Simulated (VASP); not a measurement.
Write the native input for VASP 6.6.1 that does the following.

| Item | Value |
| --- | --- |
| Task | relaxation of the atoms |
| Functional | PBEsol |
| Potentials or basis | VASP PAW PBE potentials, release 64 (Si, C, H) |
| Cutoff | 520 eV |
| k mesh | 1 × 1 × 3 |
| Occupations | fermi-dirac, width 0.05 eV |
| Spin | no spin polarisation |
| Dipole correction | no |
| Further INCAR settings | LREAL = Auto; ALGO = Normal; EDIFF = 1e-06; IBRION = 2; EDIFFG = -0.03; NSW = 100 |

The structure of Si5H11C5 lies in POSCAR:

```
Si5H11C5
1.0
   12.0208150000    -12.0208150000      0.0000000000
    6.9402210000      6.9402210000    -13.8804420000
    4.3568530000      4.3568530000      4.3568530000
Si C H
10 10 22
Direct
    0.5022700000      0.6573940000      0.0424870000
    0.5017330000      0.4499100000      0.3776100000
    0.4985290000      0.3443550000      0.0435410000
    0.4987200000      0.5513730000      0.7069960000
    0.4094290000      0.5003980000      0.0387650000
    0.5901470000      0.6054240000      0.3786130000
    0.5907630000      0.3954000000      0.7107960000
    0.5913670000      0.4977980000      0.0394120000
    0.4101030000      0.6048070000      0.3770810000
    0.4089370000      0.3976230000      0.7099000000
    0.5006920000      0.6562250000      0.2843340000
    0.5000720000      0.4485900000      0.6217840000
    0.4994460000      0.3450750000      0.2962990000
    0.5023450000      0.5509170000      0.9585500000
    0.4137980000      0.4988830000      0.2907290000
    0.5887820000      0.6052710000      0.6245650000
    0.5897200000      0.3953990000      0.9566860000
    0.5895870000      0.4985910000      0.2925100000
    0.4093400000      0.6030130000      0.6318290000
    0.4078010000      0.3959100000      0.9610000000
    0.4277630000      0.6990320000      0.9721330000
    0.5724810000      0.6991670000      0.9741910000
    0.4994280000      0.7195120000      0.3416030000
    0.5012130000      0.2613100000      0.9741940000
    0.4465900000      0.3119860000      0.3400130000
    0.5542880000      0.3124270000      0.3428130000
    0.3392200000      0.5402370000      0.9790320000
    0.6615840000      0.6468280000      0.3023270000
    0.5910420000      0.3123880000      0.6437110000
    0.6621180000      0.4377050000      0.6431070000
    0.3563090000      0.4680890000      0.3426420000
    0.6462320000      0.5738160000      0.6764100000
    0.5885400000      0.6684160000      0.6774550000
    0.6452910000      0.3636120000      0.0084870000
    0.6631040000      0.5409370000      0.9763650000
    0.3382150000      0.6456000000      0.3021510000
    0.4092890000      0.3119110000      0.6407270000
    0.3397120000      0.4361020000      0.6414990000
    0.6453230000      0.4653450000      0.3425610000
    0.3551070000      0.5747330000      0.6787150000
    0.4100570000      0.6666420000      0.6785490000
    0.3557000000      0.3630200000      0.0076600000
```

One way to write it, as run:

INCAR

```
PREC     = Accurate       # precision mode
ENCUT    = 520            # plane-wave cutoff, eV
EDIFF    = 1E-6           # SCF threshold, eV
ISMEAR   = -1             # smearing method
SIGMA    = 0.05           # smearing width, eV
LREAL    = Auto         
LASPH    = True           # aspherical terms in the spheres
NELM     = 60             # most SCF steps
ALGO     = Normal         # electronic algorithm
ISIF     = 2              # what is computed and relaxed
LWAVE    = False          # write WAVECAR
LCHARG   = False          # write CHGCAR
GGA      = PS             # functional
IBRION   = 2              # ionic algorithm
NSW      = 100            # ionic steps
EDIFFG   = -0.03          # ionic threshold
NCORE    = 2
```

KPOINTS

```
Automatic mesh
0
Gamma
  1 1 3
```

Potentials or basis: VASP PAW PBE potentials, release 64 (Si, C, H).

Run with:

```sh
$ cat potpaw_PBE.64/Si/POTCAR potpaw_PBE.64/C/POTCAR potpaw_PBE.64/H/POTCAR > POTCAR
$ mpirun -np 4 vasp_std > vasp.out
```

It gave:

| Property | Result |
| --- | --- |
| Energy gained by relaxing | 18.9 meV/atom |
| Ionic steps | 22 |
| Largest force after relaxing | 0.028 eV/Å |
| Band gap on the k mesh | 4.12 eV |

Caveat: the PAW data sets were made with another functional, which shifts forces and pressure a little.

Wall time 35 min on 4 MPI ranks on Intel(R) Xeon(R) Platinum 8259CL CPU @ 2.50GHz (Skylake/Cascade Lake) (shared host), peak memory 0.66 GiB a rank.
